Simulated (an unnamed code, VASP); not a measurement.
EuO: VASP beside the unnamed code

Contents of INCAR:

```
PREC     = Accurate       # precision mode
ENCUT    = 600            # plane-wave cutoff, eV
EDIFF    = 1E-7           # SCF threshold, eV
ISMEAR   = -1             # smearing method
SIGMA    = 0.05           # smearing width, eV
LREAL    = F              # projectors in reciprocal space
LASPH    = T              # aspherical terms in the spheres
NELM     = 200            # most SCF steps
ALGO     = Normal         # electronic algorithm
ISIF     = 3              # what is computed and relaxed
LWAVE    = F              # write WAVECAR
LCHARG   = F              # write CHGCAR
ISPIN    = 2              # spin polarisation
MAGMOM   = 7 0            # initial moments
LORBIT   = 11             # projections on sites
LMAXMIX  = 6              # l up to which the mixer works
GGA      = PE             # functional
IBRION   = 2              # ionic algorithm
NSW      = 100            # ionic steps
EDIFFG   = -0.005         # ionic threshold
GGA_COMPAT= F            
NELMIN   = 4
```

Contents of KPOINTS:

```
Automatic mesh
0
Gamma
  14 14 14
```

Contents of POSCAR:

```
EuO
1.0
    0.0000000000      2.5019079472      2.5019079472
    2.5019079472      0.0000000000      2.5019079472
    2.5019079472      2.5019079472      0.0000000000
Eu O
1 1
Direct
    0.0000000000      0.0000000000      0.0000000000
    0.5000000000      0.5000000000      0.5000000000
```

Input for the unnamed code:

```yaml
crystal:
  lattice:
    - [0.0, 2.5019079472, 2.5019079472]
    - [2.5019079472, 0.0, 2.5019079472]
    - [2.5019079472, 2.5019079472, 0.0]
  atoms:
    - { symbol: Eu, position: [0.0, 0.0, 0.0], spin: 7.0 }
    - { symbol: O, position: [0.5, 0.5, 0.5] }
magnetization:
  spin_polarized: true
kpoints:
  mp_grid: { grid: [14, 14, 14] }
scf:
  occupations: { method: fermi_dirac, width: 0.05 }
hamiltonian:
  xc: pbe
  pseudopotentials: { kind: paw }
output:
  forces: true
  stress: true
relax:
  f_tol: 0.005
  max_steps: 80
  cell: {}
```

Alike in both runs: task relaxation of cell and atoms; functional PBE; k mesh 14 × 14 × 14; occupations fermi-dirac, width 0.05 eV; collinear spin.

|  | VASP | unnamed code |
| --- | --- | --- |
| version | VASP 6.6.1 | unnamed code |
| potentials or method | VASP PAW PBE potentials, release 64 (Eu, O) | PAW with the unnamed code's default frozen-core files, scalar-relativistic |
| plane-wave cutoff (eV) | 600 | 420 |
| valence electrons in the cell | 23 | 23 |

The unnamed code gave:

| Property | Result |
| --- | --- |
| net moment per atom (μB) | 3.47 |
| size of the moment on the site where the two differ most (μB) | 0.08 |
| relaxed volume (Å³/atom) | 16.20 |
| relaxed length of the cell vector where the two differ most in proportion (Å) | 3.579 |

Problem. Estimate VASP's values.

Solution. net moment per atom (μB): 3.47; size of the moment on the site where the two differ most (μB): 0.10; relaxed volume (Å³/atom): 16.15; relaxed length of the cell vector where the two differ most in proportion (Å): 3.575.

Site moments also hang on the region over which each program counts them.

Spin-orbit coupling is off throughout.
